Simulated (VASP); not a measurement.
Write the native input for VASP 6.6.1 that does the following.

```yaml
Task: single point
Functional: PBEsol
Potentials_or_basis: VASP PAW PBE potentials, release 64 (K_sv, F)
Cutoff: 600 eV
k_mesh: 4 × 4 × 4
Occupations: gaussian, width 0.01 eV
Spin: no spin polarisation
Dipole_correction: no
Further_INCAR_settings: ALGO = Normal; EDIFF = 1e-06; NBANDS = 15
```

The structure of KF lies in POSCAR:

```
KF
1.0
    3.1788706815      0.0000000000      0.0000000000
    0.0000000000      3.1788706815      0.0000000000
    0.0000000000      0.0000000000      3.1788706815
K F
1 1
Direct
    0.0000000000      0.0000000000      0.0000000000
    0.5000000000      0.5000000000      0.5000000000
```

One way to write it, as run:

INCAR

```
SYSTEM = KF
PREC = Accurate
ENCUT = 600
EDIFF = 1E-6
ISMEAR = 0
SIGMA = 0.01
LREAL = .FALSE.
LASPH = .TRUE.
NELM = 120
ALGO = Normal
ISIF = 2
LWAVE = .FALSE.
LCHARG = .TRUE.
GGA = PS
LELF = .TRUE.
LVHAR = .TRUE.
NBANDS = 15
GGA_COMPAT = .FALSE.
```

KPOINTS

```
Automatic mesh
0
G
  4 4 4
  0 0 0
```

Potentials or basis: VASP PAW PBE potentials, release 64 (K_sv, F).

Launch:

```bash
$ cat potpaw_PBE.64/K_sv/POTCAR potpaw_PBE.64/F/POTCAR > POTCAR
$ mpirun -np 1 vasp_std > vasp.out
```

It gave:

```json
{
 "Pressure": "0.0 GPa",
 "Band gap on the k mesh": "6.62 eV, indirect (least direct gap 6.66 eV)"
}
```

Caveat: the k points lie up to 0.49 Å⁻¹ apart; the PAW data sets were made with another functional, which shifts forces and pressure a little.

It took 17 s on 1 thread of AMD EPYC 7R13, with other jobs on the host, peak memory 0.13 GiB.
